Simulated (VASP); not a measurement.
# IrPt2 (P4/mmm) in VASP: single point with PBE

Aim: the single point of IrPt2 with PBE.

All numbers are computed with VASP 6.6.1; they aren't measurements. Logs are shortened: lines on timing, memory, paths and dates and some standing lists are left out, and cuts for length are marked.

**1. The cell of the first run**

The structure is tetragonal, space group P4/mmm (No. 123). Conventional cell: a = 4.559 Å, b = 4.559 Å, c = 2.688 Å, α = 90.00°, β = 90.00°, γ = 90.00°. Ir (site symmetry 4/mmm) has 8 Pt at 2.65 Å and 2 Ir at 2.69 Å within 3.5 Å. Within 3.5 Å of Pt (site symmetry mmm) lie 4 Ir at 2.65 Å and 6 Pt at 2.69 to 3.22 Å.

**2. Single point, PBE**

INCAR

```
PREC     = Accurate       # precision mode
ENCUT    = 500            # plane-wave cutoff, eV
EDIFF    = 1E-6           # SCF threshold, eV
ISMEAR   = 0              # smearing method
SIGMA    = 0.2            # smearing width, eV
LREAL    = False          # projectors in reciprocal space
LASPH    = True           # aspherical terms in the spheres
NELM     = 120            # most SCF steps
ALGO     = Normal         # electronic algorithm
ISIF     = 2              # what is computed and relaxed
LWAVE    = False          # write WAVECAR
LCHARG   = True           # write CHGCAR
GGA      = PE             # functional
LELF     = True           # ELF
LVHAR    = True         
NBANDS   = 22             # bands
GGA_COMPAT= False
```

KPOINTS

```
Automatic mesh
0
Gamma
  5 5 7
```

POSCAR

```
IrPt2
1.0
    4.5593403108      0.0000000000      0.0000000000
    0.0000000000      4.5593403108      0.0000000000
    0.0000000000      0.0000000000      2.6884038567
Ir Pt
1 2
Direct
    0.0000000000      0.0000000000      0.0000000000
    0.5000000000      0.0000000000      0.5000000000
    0.0000000000      0.5000000000      0.5000000000
```

Potentials or basis: VASP PAW PBE potentials, release 64 (Ir, Pt).

Command:

```console
> cat potpaw_PBE.64/Ir/POTCAR potpaw_PBE.64/Pt/POTCAR > POTCAR
> mpirun -np 1 vasp_std > vasp.out
```

OUTCAR:

```text
PREC = Accurate
   ENCUT = 500
   EDIFF = 1E-6
   ISMEAR = 0
   LREAL = False
   LASPH = True
   NELM = 120
   ISIF = 2
   GGA = PE

 ion  position               nearest neighbor table
   1  0.000  0.000  0.000-   2 2.65   3 2.65   2 2.65   3 2.65   3 2.65   3 2.65   2 2.65   2 2.65

   2  0.500  0.000  0.500-   1 2.65   1 2.65   1 2.65   1 2.65   3 3.22   3 3.22   3 3.22   3 3.22

   3  0.000  0.500  0.500-   1 2.65   1 2.65   1 2.65   1 2.65   2 3.22   2 3.22   2 3.22   2 3.22

  LATTYP: Found a simple tetragonal cell.
 ALAT       =     4.5593403108
 C/A-ratio  =     0.5896475528

  Lattice vectors:

 A1 = (   4.5593403108,   0.0000000000,   0.0000000000)
 A2 = (   0.0000000000,   4.5593403108,   0.0000000000)
 A3 = (   0.0000000000,   0.0000000000,   2.6884038567)

Analysis of symmetry for initial positions (statically):
=====================================================================
 Subroutine PRICEL returns:
 Original cell was already a primitive cell.

 Routine SETGRP: Setting up the symmetry group for a
 simple tetragonal supercell.

 Subroutine GETGRP returns: Found 16 space group operations
 (whereof 16 operations were pure point group operations)
 out of a pool of 16 trial point group operations.

The static configuration has the point symmetry D_4h.

Analysis of symmetry for dynamics (positions and initial velocities):
=====================================================================
 Subroutine PRICEL returns:
 Original cell was already a primitive cell.

 Routine SETGRP: Setting up the symmetry group for a
 simple tetragonal supercell.

 Subroutine GETGRP returns: Found 16 space group operations
 (whereof 16 operations were pure point group operations)
 out of a pool of 16 trial point group operations.

The dynamic configuration has the point symmetry D_4h.

 Subroutine INISYM returns: Found 16 space group operations
 (whereof 16 operations are pure point group operations),
 and found     1 'primitive' translations

----------------------------------------------------------------------------------------

                                     Primitive cell

  volume of cell :      55.8854

  direct lattice vectors                    reciprocal lattice vectors
     4.559340311  0.000000000  0.000000000     0.219329976  0.000000000  0.000000000
     0.000000000  4.559340311  0.000000000     0.000000000  0.219329976  0.000000000
     0.000000000  0.000000000  2.688403857     0.000000000  0.000000000  0.371967923

  length of vectors
     4.559340311  4.559340311  2.688403857     0.219329976  0.219329976  0.371967923

  position of ions in fractional coordinates (direct lattice)
     0.000000000  0.000000000  0.000000000
     0.500000000  0.000000000  0.500000000
     0.000000000  0.500000000  0.500000000

  ion indices of the primitive-cell ions
   primitive index   ion index
                 1           1
                 2           2
                 3           3

----------------------------------------------------------------------------------------

 KPOINTS: Automatic mesh

Automatic generation of k-mesh.
 Grid dimensions read from file:
 generate k-points for:    5    5    7

 Generating k-lattice:

  Cartesian coordinates                     Fractional coordinates (reciprocal lattice)
     0.043865995  0.000000000  0.000000000     0.200000000  0.000000000  0.000000000
     0.000000000  0.043865995  0.000000000     0.000000000  0.200000000  0.000000000
     0.000000000  0.000000000  0.053138275     0.000000000  0.000000000  0.142857143

  Length of vectors
     0.043865995  0.043865995  0.053138275

  Shift w.r.t. Gamma in fractional coordinates (k-lattice)
     0.000000000  0.000000000  0.000000000

 Subroutine IBZKPT returns following result:
 ===========================================

 Found     24 irreducible k-points:

 Following reciprocal coordinates:
            Coordinates               Weight
  0.000000  0.000000  0.000000      1.000000
  0.200000  0.000000  0.000000      4.000000
  0.400000  0.000000  0.000000      4.000000
  0.200000  0.200000  0.000000      4.000000
  0.400000  0.200000  0.000000      8.000000
  0.400000  0.400000  0.000000      4.000000
[... 16 lines left out ...]
  0.400000  0.200000  0.428571     16.000000
  0.400000  0.400000  0.428571      8.000000
   k-points           NKPTS =     24   k-points in BZ     NKDIM =     24   number of bands    NBANDS=     22
   number of dos      NEDOS =    301   number of ions     NIONS =      3
   total plane-waves  NPLWV =  25920
   dimension x,y,z NGX =    36 NGY =   36 NGZ =   20
   dimension x,y,z NGXF=    72 NGYF=   72 NGZF=   40
   ions per type =               1   2
   NGX,Y,Z   is equivalent  to a cutoff of  13.13, 13.13, 12.37 a.u.
   NGXF,Y,Z  is equivalent  to a cutoff of  26.25, 26.25, 24.74 a.u.
 SYSTEM =  unknown system
   PREC   = accura    normal or accurate (medium, high low for compatibility)
   ISTART =      0    job   : 0-new  1-cont  2-samecut
   ICHARG =      2    charge: 1-file 2-atom 10-const
   ISPIN  =      1    spin polarized calculation?
   LNONCOLLINEAR =      F non collinear calculations
   LSORBIT =      F    spin-orbit coupling
   LASPH  =      T    aspherical Exc in radial PAW
   ENCUT  =  500.0 eV  36.75 Ry    6.06 a.u.   8.31  8.31  4.90*2*pi/ulx,y,z
   NELM   =    120;   NELMIN=  2; NELMDL= -5     # of ELM steps
   EDIFF  = 0.1E-05   stopping-criterion for ELM
   LREAL  =      F    real-space projection
   EDIFFG = 0.1E-04   stopping-criterion for IOM
   NSW    =      0    number of steps for IOM
   IBRION =     -1    ionic relax: 0-MD 1-quasi-New 2-CG
   NFREE  =      0    steps in history (QN), initial steepest desc. (CG)
   ISIF   =      2    stress and relaxation
   ISYM   =      2    0-nonsym 1-usesym 2-fastsym
   POTIM  = 0.5000    time-step for ionic-motion
   TEBEG  =    0.0;   TEEND  =   0.0 temperature during run
   PSTRESS=    0.0 pullay stress
   NELECT =      29.0000    total number of electrons
   NUPDOWN=      -1.0000    fix difference up-down
   EMIN   =  10.00;   EMAX   =-10.00  energy-range for DOS
   EFERMI =   0.00;   METHOD = LEGACY
   ISMEAR =     0;   SIGMA  =   0.20  broadening in eV -4-tet -1-fermi 0-gaus
   EFERMI_NEDOS =   21; number of points for ismear=-14 and -15
   IALGO  =     38    algorithm
   IMIX   =      4    mixing-type and parameters
     AMIX     =   0.40;   BMIX     =  1.00
     AMIX_MAG =   1.60;   BMIX_MAG =  1.00
  volume/ion in A,a.u.               =      18.63       125.71
  Fermi-wavevector in a.u.,A,eV,Ry     =   1.315552  2.486033 23.547288  1.730677
  Thomas-Fermi vector in A             =   2.445726
   LORBIT       =      0    0 simple, 1 ext, 2 COOP (PROOUT), +10 PAW based schemes
   GGA     = PE    functional components
   LHFCALC =     F    Hartree Fock is set to
   AEXX    =    0.0000 exact exchange contribution
   IVDW    =     0    specifies the selected vdW correction
   LEPSILON=     F    determine dielectric tensor
   LRPA    =     F    only Hartree local field effects (RPA)
 non-spin polarized calculation
 Gauss-broadening in eV      SIGMA  =   0.20
  energy-cutoff  :      500.00
  volume of cell :       55.89
 maximum number of plane-waves:      1438
 NGX is ok and might be reduce to    36
   NGX = 17   NGY = 17   NGZ =  9

 number of electron      29.0000003 magnetization

 Free energy of the ion-electron system (eV)
  ---------------------------------------------------
  ext. energy  EPLUGINS =         0.00000000
  ---------------------------------------------------
  free energy    TOTEN  =       -19.74290532 eV

  energy without entropy =      -19.63218727  energy(sigma->0) =      -19.68754629

 E-fermi :   7.1493     XC(G=0): -11.9502

 val. band max:        7.1481470663   @ k =   0.4000   0.2000   0.0000
 cond. band min:       7.1560015217   @ k =   0.4000   0.0000   0.1429
 fundamental gap:      0.0078544555
 Fermi energy:         7.1493171633

 k-point     1 :       0.0000    0.0000    0.0000
  band No.  band energies     occupation
      1      -2.0368      2.00000
      2       0.3986      2.00000
      3       0.5324      2.00000
      4       1.7074      2.00000
      5       3.4933      2.00000
      6       3.5438      2.00000
[... 14 lines left out ...]
     21      15.6848      0.00000
     22      15.6848      0.00000

 k-point     2 :       0.2000    0.0000    0.0000
  band No.  band energies     occupation
      1      -1.7235      2.00000
      2       0.5159      2.00000
      3       0.6743      2.00000
      4       1.9119      2.00000
      5       3.4047      2.00000
      6       3.7244      2.00000
[... 14 lines left out ...]
     21      15.3151      0.00000
     22      16.6787      0.00000

 k-point     3 :       0.4000    0.0000    0.0000
  band No.  band energies     occupation
      1      -1.1297      2.00000
      2       0.6986      2.00000
      3       1.1042      2.00000
      4       2.4084      2.00000
      5       3.2833      2.00000
      6       3.8535      2.00000
[... 14 lines left out ...]
     21      14.7097      0.00000
     22      19.3488      0.00000

 k-point     4 :       0.2000    0.2000    0.0000
  band No.  band energies     occupation
      1      -1.3856      2.00000
      2       0.6696      2.00000
      3       0.7596      2.00000
      4       2.1054      2.00000
      5       3.3726      2.00000
      6       3.7775      2.00000
[... 14 lines left out ...]
     21      17.2129      0.00000
     22      17.5548      0.00000

 k-point     5 :       0.4000    0.2000    0.0000
  band No.  band energies     occupation
      1      -0.7241      2.00000
      2       0.8630      2.00000
      3       1.1161      2.00000
      4       2.5409      2.00000
      5       3.2767      2.00000
      6       3.7454      2.00000
[... 417 lines left out ...]
 k-point    22 :       0.2000    0.2000    0.4286
  band No.  band energies     occupation
      1       1.0307      2.00000
      2       1.6429      2.00000
      3       1.7150      2.00000
      4       2.0762      2.00000
      5       3.0183      2.00000
      6       3.9867      2.00000
[... 14 lines left out ...]
     21      16.6503      0.00000
     22      18.3438      0.00000

 k-point    23 :       0.4000    0.2000    0.4286
  band No.  band energies     occupation
      1       0.6472      2.00000
      2       0.9584      2.00000
      3       1.3028      2.00000
      4       1.9346      2.00000
      5       2.7012      2.00000
      6       4.2035      2.00000
[... 14 lines left out ...]
     21      16.2789      0.00000
     22      17.9867      0.00000

 k-point    24 :       0.4000    0.4000    0.4286
  band No.  band energies     occupation
      1       0.4775      2.00000
      2       0.5926      2.00000
      3       0.7602      2.00000
      4       1.3478      2.00000
      5       2.3296      2.00000
      6       4.6222      2.00000
[... 14 lines left out ...]
     21      15.5314      0.00000
     22      17.1759      0.00000

------------------------ aborting loop because EDIFF is reached ----------------------------------------

  FORCE on cell =-STRESS in cart. coord.  units (eV):
  Direction    XX          YY          ZZ          XY          YZ          ZX
  --------------------------------------------------------------------------------------
  -------------------------------------------------------------------------------------
  Total       -0.0078109     -0.0078109     -0.0182231      0.0000000      0.0000000     -0.0000000
  in kB       -0.2239299     -0.2239299     -0.5224373      0.0000000      0.0000000     -0.0000000
  external PRESSURE =      -0.3234324 kB  Pullay stress =       0.0000000 kB

 VOLUME and BASIS-vectors are now :
 -----------------------------------------------------------------------------
  energy-cutoff  :      500.00
  volume of cell :       55.89
      direct lattice vectors                 reciprocal lattice vectors
     4.559340311  0.000000000  0.000000000     0.219329976  0.000000000  0.000000000
     0.000000000  4.559340311  0.000000000     0.000000000  0.219329976  0.000000000
     0.000000000  0.000000000  2.688403857     0.000000000  0.000000000  0.371967923

 POSITION                                       TOTAL-FORCE (eV/Angst)
 -----------------------------------------------------------------------------------
      0.00000      0.00000      0.00000         0.000000      0.000000      0.000000
      2.27967      0.00000      1.34420         0.000000      0.000000      0.000000
      0.00000      2.27967      1.34420         0.000000      0.000000      0.000000
 -----------------------------------------------------------------------------------
    total drift:                                0.000000      0.000000      0.000000

  FREE ENERGIE OF THE ION-ELECTRON SYSTEM (eV)
  ---------------------------------------------------
  free  energy   TOTEN  =       -19.7429053210 eV

  energy  without entropy=      -19.6321872681  energy(sigma->0) =      -19.68754629
```

It took 21 s on 1 thread of AMD EPYC 7R43 (Zen 3), shared host; peak memory 0.15 GiB.

What came out:

```yaml
Free_energy: -19.7429 eV
Pressure: 0.0 GPa
```

Caveat: spin-orbit coupling is left out, which moves the levels of the heavy elements.
